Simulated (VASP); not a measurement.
# Si7Ge (P1) in VASP: single point with r2SCAN

Aim: the single point of Si7Ge with r2SCAN.

Everything below comes from runs of VASP 6.6.1. Logs are shortened: lines on timing, memory, paths and dates and some standing lists are left out, and cuts for length are marked.

## Step 1: The cell of the first run

The typed cell holds 8 atoms: a = 5.500 Å, b = 5.398 Å, c = 5.470 Å, α = 90.08°, β = 88.96°, γ = 89.30°.

## Step 2: Single point, r2SCAN (atoms moved at random and the cell strained at random)

POSCAR reads:

```
Si7Ge
1.0
    5.5001460474      0.0331820432      0.0500299771
    0.0331820432      5.3974022453     -0.0038654513
    0.0500299771     -0.0038654513      5.4699874305
Si Ge
7 1
Direct
    0.2148977308      0.2667474220      0.1440250197
    0.0342719828      0.4117633546      0.5178397858
    0.5476311134      0.3956561030      0.0366276239
    0.4870973651      0.1025866562      0.4831682743
    0.7051710460      0.2123307058      0.7161872155
    0.7194789366      0.7656697059      0.3297187353
    0.3351356783      0.7890991402      0.8189824301
   -0.0436838530      0.0561469123     -0.0465490845
```

INCAR.step1 reads:

```
PREC = Accurate
ENCUT = 520
ISMEAR = 0
SIGMA = 0.05
LREAL = False
LASPH = True
NELM = 100
NBANDS = 31
GGA = PE
ALGO = Normal
EDIFF = 1E-4
LWAVE = True
LCHARG = False
```

INCAR.step2 reads:

```
PREC = Accurate
ENCUT = 520
EDIFF = 1E-7
ISMEAR = 0
SIGMA = 0.05
LREAL = False
LASPH = True
NELM = 100
ALGO = Normal
ISIF = 2
LWAVE = False
LCHARG = False
METAGGA = R2SCAN
LMIXTAU = True
NBANDS = 31
ISTART = 1
```

KPOINTS reads:

```
Automatic mesh
0
Gamma
  6 6 6
```

Potentials or basis: VASP PAW PBE potentials, release 64 (Si, Ge_d).

The run is started by

```console
> cat potpaw_PBE.64/Si/POTCAR potpaw_PBE.64/Ge_d/POTCAR > POTCAR
> cp INCAR.step1 INCAR
> mpirun -np 1 vasp_std > vasp.out
> cp INCAR.step2 INCAR
> mpirun -np 1 vasp_std > vasp.out
```

OUTCAR:

```text
PREC = Accurate
   ENCUT = 520
   EDIFF = 1E-7
   ISMEAR = 0
   LREAL = False
   LASPH = True
   NELM = 100
   ISIF = 2
   METAGGA = R2SCAN
   ISTART = 1

 ion  position               nearest neighbor table
   1  0.215  0.267  0.144-   3 2.04   8 2.12   2 2.38   4 2.56
   2  0.034  0.412  0.518-   5 2.36   1 2.38   6 2.77   4 2.98   7 3.13
   3  0.548  0.396  0.037-   1 2.04   5 2.17   7 2.70   6 2.75   8 2.91   4 2.93
   4  0.487  0.103  0.483-   5 1.87   6 2.35   1 2.56   7 2.63   3 2.93   2 2.98
   5  0.705  0.212  0.716-   4 1.87   8 2.08   3 2.17   2 2.36   7 3.12
   6  0.719  0.766  0.330-   4 2.35   3 2.75   2 2.77   8 2.89
   7  0.335  0.789  0.819-   8 2.61   4 2.63   3 2.70   5 3.12   2 3.13
   8  0.956  0.056  0.953-   5 2.08   1 2.12   7 2.61   6 2.89   3 2.91

  LATTYP: Found a triclinic cell.
 ALAT       =     5.5004736695
 B/A-ratio  =     1.4231306722
 C/A-ratio  =     1.6997381998
 COS(alpha) =     0.0001484973
 COS(beta)  =     0.5706282745
 COS(gamma) =     0.7154198690

  Lattice vectors:

 A1 = (   5.5001460474,   0.0331820432,   0.0500299771)
 A2 = (   5.5501760245,   0.0293165919,   5.5200174076)
 A3 = (   5.4169340271,  -5.3603547508,  -5.4160920021)

Analysis of symmetry for initial positions (statically):
=====================================================================
 Subroutine PRICEL returns:
 Original cell was already a primitive cell.

 Routine SETGRP: Setting up the symmetry group for a
 triclinic supercell.

 Subroutine GETGRP returns: Found  1 space group operations
 (whereof  1 operations were pure point group operations)
 out of a pool of  2 trial point group operations.

The static configuration has the point symmetry C_1 .

Analysis of symmetry for dynamics (positions and initial velocities):
=====================================================================
 Subroutine PRICEL returns:
 Original cell was already a primitive cell.

 Routine SETGRP: Setting up the symmetry group for a
 triclinic supercell.

 Subroutine GETGRP returns: Found  1 space group operations
 (whereof  1 operations were pure point group operations)
 out of a pool of  2 trial point group operations.

The dynamic configuration has the point symmetry C_1 .

 Subroutine INISYM returns: Found  1 space group operations
 (whereof  1 operations are pure point group operations),
 and found     1 'primitive' translations

----------------------------------------------------------------------------------------

                                     Primitive cell

  volume of cell :     162.3652

  direct lattice vectors                    reciprocal lattice vectors
     5.500146047  0.033182043  0.050029977     0.181835240 -0.001119075 -0.001663905
     0.033182043  5.397402245 -0.003865451    -0.001119075  0.185281295  0.000141167
     0.050029977 -0.003865451  5.469987430    -0.001663905  0.000141167  0.182831095

  length of vectors
     5.500473670  5.397505626  5.470217585     0.181846296  0.185284729  0.182838721

  position of ions in fractional coordinates (direct lattice)
     0.214897731  0.266747422  0.144025020
     0.034271983  0.411763355  0.517839786
     0.547631113  0.395656103  0.036627624
     0.487097365  0.102586656  0.483168274
     0.705171046  0.212330706  0.716187215
     0.719478937  0.765669706  0.329718735
     0.335135678  0.789099140  0.818982430
     0.956316147  0.056146912  0.953450915

  ion indices of the primitive-cell ions
   primitive index   ion index
                 1           1
                 2           2
                 3           3
                 4           4
                 5           5
                 6           6
                 7           7
                 8           8

----------------------------------------------------------------------------------------

 KPOINTS: Automatic mesh

Automatic generation of k-mesh.
 Grid dimensions read from file:
 generate k-points for:    6    6    6

 Generating k-lattice:

  Cartesian coordinates                     Fractional coordinates (reciprocal lattice)
     0.030305873 -0.000186512 -0.000277317     0.166666667  0.000000000  0.000000000
    -0.000186512  0.030880216  0.000023528    -0.000000000  0.166666667  0.000000000
    -0.000277317  0.000023528  0.030471849     0.000000000  0.000000000  0.166666667

  Length of vectors
     0.030307716  0.030880788  0.030473120

  Shift w.r.t. Gamma in fractional coordinates (k-lattice)
     0.000000000  0.000000000  0.000000000

 Subroutine IBZKPT returns following result:
 ===========================================

 Found    112 irreducible k-points:

 Following reciprocal coordinates:
            Coordinates               Weight
  0.000000  0.000000  0.000000      1.000000
  0.166667 -0.000000  0.000000      2.000000
  0.333333 -0.000000 -0.000000      2.000000
  0.500000 -0.000000 -0.000000      1.000000
 -0.000000  0.166667  0.000000      2.000000
  0.166667  0.166667 -0.000000      2.000000
[... 16 lines left out ...]
  0.333333 -0.000000  0.166667      2.000000
  0.500000  0.000000  0.166667      2.000000
 [... further k-points ...]
   k-points           NKPTS =    112   k-points in BZ     NKDIM =    112   number of bands    NBANDS=     31
   number of dos      NEDOS =    301   number of ions     NIONS =      8
   total plane-waves  NPLWV =  70560
   dimension x,y,z NGX =    42 NGY =   40 NGZ =   42
   dimension x,y,z NGXF=    84 NGYF=   80 NGZF=   84
   ions per type =               7   1
   NGX,Y,Z   is equivalent  to a cutoff of  12.69, 12.32, 12.76 a.u.
   NGXF,Y,Z  is equivalent  to a cutoff of  25.39, 24.64, 25.53 a.u.
 SYSTEM =  unknown system
   PREC   = accura    normal or accurate (medium, high low for compatibility)
   ISTART =      1    job   : 0-new  1-cont  2-samecut
   ICHARG =      0    charge: 1-file 2-atom 10-const
   ISPIN  =      1    spin polarized calculation?
   LNONCOLLINEAR =      F non collinear calculations
   LSORBIT =      F    spin-orbit coupling
   LASPH  =      T    aspherical Exc in radial PAW
   ENCUT  =  520.0 eV  38.22 Ry    6.18 a.u.  10.23 10.04 10.17*2*pi/ulx,y,z
   NELM   =    100;   NELMIN=  2; NELMDL=  0     # of ELM steps
   EDIFF  = 0.1E-06   stopping-criterion for ELM
   LREAL  =      F    real-space projection
   EDIFFG = 0.1E-05   stopping-criterion for IOM
   NSW    =      0    number of steps for IOM
   IBRION =     -1    ionic relax: 0-MD 1-quasi-New 2-CG
   NFREE  =      0    steps in history (QN), initial steepest desc. (CG)
   ISIF   =      2    stress and relaxation
   ISYM   =      2    0-nonsym 1-usesym 2-fastsym
   POTIM  = 0.5000    time-step for ionic-motion
   TEBEG  =    0.0;   TEEND  =   0.0 temperature during run
   PSTRESS=    0.0 pullay stress
   NELECT =      42.0000    total number of electrons
   NUPDOWN=      -1.0000    fix difference up-down
   EMIN   =  10.00;   EMAX   =-10.00  energy-range for DOS
   EFERMI =   0.00;   METHOD = LEGACY
   ISMEAR =     0;   SIGMA  =   0.05  broadening in eV -4-tet -1-fermi 0-gaus
   EFERMI_NEDOS =   21; number of points for ismear=-14 and -15
   IALGO  =     38    algorithm
   IMIX   =      4    mixing-type and parameters
     AMIX     =   0.40;   BMIX     =  1.00
     AMIX_MAG =   1.60;   BMIX_MAG =  1.00
  volume/ion in A,a.u.               =      20.30       136.96
  Fermi-wavevector in a.u.,A,eV,Ry     =   1.043102  1.971178 14.803993  1.088063
  Thomas-Fermi vector in A             =   2.177797
   LORBIT       =      0    0 simple, 1 ext, 2 COOP (PROOUT), +10 PAW based schemes
   METAGGA = R2SCAN    functional components
   LHFCALC =     F    Hartree Fock is set to
   AEXX    =    0.0000 exact exchange contribution
   IVDW    =     0    specifies the selected vdW correction
   LEPSILON=     F    determine dielectric tensor
   LRPA    =     F    only Hartree local field effects (RPA)
 non-spin polarized calculation
 Gauss-broadening in eV      SIGMA  =   0.05
  energy-cutoff  :      520.00
  volume of cell :      162.37
 maximum number of plane-waves:      4392
 NGX is ok and might be reduce to    42

 number of electron      42.0000010 magnetization

 Free energy of the ion-electron system (eV)
  ---------------------------------------------------
  ext. energy  EPLUGINS =         0.00000000
  ---------------------------------------------------
  free energy    TOTEN  =       -65.74347722 eV

  energy without entropy =      -65.74034161  energy(sigma->0) =      -65.74190941

 E-fermi :   5.7812     XC(G=0): -10.0904

 val. band max:        5.7768952055   @ k =   0.0000   0.1667   0.1667
 cond. band min:       5.7862475123   @ k =   0.1667   0.5000   0.5000
 fundamental gap:      0.0093523067
 Fermi energy:         5.7811976289

 k-point     1 :       0.0000    0.0000    0.0000
  band No.  band energies     occupation
      1     -19.6144      2.00000
      2     -19.5866      2.00000
      3     -19.5412      2.00000
      4     -19.5050      2.00000
      5     -19.4958      2.00000
      6      -7.9483      2.00000
[... 23 lines left out ...]
     30       9.0546      0.00000
     31      10.5922      0.00000

 k-point     2 :       0.1667   -0.0000    0.0000
  band No.  band energies     occupation
      1     -19.6144      2.00000
      2     -19.5866      2.00000
      3     -19.5411      2.00000
      4     -19.5050      2.00000
      5     -19.4958      2.00000
      6      -7.8307      2.00000
[... 23 lines left out ...]
     30       9.7116      0.00000
     31      10.8755      0.00000

 k-point     3 :       0.3333   -0.0000   -0.0000
  band No.  band energies     occupation
      1     -19.6144      2.00000
      2     -19.5866      2.00000
      3     -19.5410      2.00000
      4     -19.5050      2.00000
      5     -19.4958      2.00000
      6      -7.4969      2.00000
[... 703 lines left out ...]
     30      10.3596      0.00000
     31      10.6297      0.00000

 k-point    24 :       0.5000    0.0000    0.1667
  band No.  band energies     occupation
      1     -19.6145      2.00000
      2     -19.5867      2.00000
      3     -19.5409      2.00000
      4     -19.5050      2.00000
      5     -19.4958      2.00000
      6      -7.0732      2.00000
[... 23 lines left out ...]
     30      10.4709      0.00000
     31      10.9436      0.00000

 [... further k-points ...]

------------------------ aborting loop because EDIFF is reached ----------------------------------------

  FORCE on cell =-STRESS in cart. coord.  units (eV):
  Direction    XX          YY          ZZ          XY          YZ          ZX
  --------------------------------------------------------------------------------------
  -------------------------------------------------------------------------------------
  Total       18.8329837      0.4272248     12.7725396      7.0906316      5.5524771     11.0074221
  in kB      185.8390063      4.2157439    126.0361131     69.9685163     54.7904065    108.6183902
  external PRESSURE =     105.3636211 kB  Pullay stress =       0.0000000 kB

 VOLUME and BASIS-vectors are now :
 -----------------------------------------------------------------------------
  energy-cutoff  :      520.00
  volume of cell :      162.37
      direct lattice vectors                 reciprocal lattice vectors
     5.500146047  0.033182043  0.050029977     0.181835240 -0.001119075 -0.001663905
     0.033182043  5.397402245 -0.003865451    -0.001119075  0.185281295  0.000141167
     0.050029977 -0.003865451  5.469987430    -0.001663905  0.000141167  0.182831095

 POSITION                                       TOTAL-FORCE (eV/Angst)
 -----------------------------------------------------------------------------------
      1.19803      1.44632      0.79754        -1.789218      0.425596      3.735223
      0.22807      2.22159      2.83270         0.491685      2.460363     -0.051846
      3.02701      2.15355      0.22622         2.611192      4.814588      0.870965
      2.70668      0.56800      2.66690        -7.754099     -4.832500     -7.007959
      3.92142      1.16666      3.95199         5.058565      4.430626      2.795496
      3.99914      4.15523      1.83659         1.203909     -1.060557     -1.238148
      1.91045      4.26704      4.49354        -0.855752     -0.529409     -1.050471
      5.30944      0.33109      5.26299         1.033719     -5.708707      1.946740
 -----------------------------------------------------------------------------------
    total drift:                                0.002936     -0.005910      0.002410

  FREE ENERGIE OF THE ION-ELECTRON SYSTEM (eV)
  ---------------------------------------------------
  free  energy   TOTEN  =       -65.7434772156 eV

  energy  without entropy=      -65.7403416135  energy(sigma->0) =      -65.74190941
```

Wall time 18 min (1 thread of Intel Xeon 6975P-C (Granite Rapids), shared host); peak memory 0.58 GiB.

What came out:

```
Free energy            : -65.7435 eV
Pressure               : 10.5 GPa
Largest force          : 11.515 eV/Å
Band gap on the k mesh : zero (bands 21 and 22 overlap by 0.35 eV)
```

Forces in eV/Å, atoms in the order of the input:
```
Si  -1.789  0.426  3.735
Si   0.492  2.460 -0.052
Si   2.611  4.815  0.871
Si  -7.754 -4.832 -7.008
Si   5.059  4.431  2.795
Si   1.204 -1.061 -1.238
Si  -0.856 -0.529 -1.050
Ge   1.034 -5.709  1.947
```

Stress tensor (GPa, compression positive):
```
18.58  7.00 10.86
 7.00  0.42  5.48
10.86  5.48 12.60
```

Caveat: the cell differs from its parent crystal (atoms moved at random and the cell strained at random); the stress differs along the axes, from 0 to 19 GPa; semilocal functionals underestimate gaps, and a narrow one can read as zero; the PAW data sets were made with another functional, which shifts forces and pressure a little.
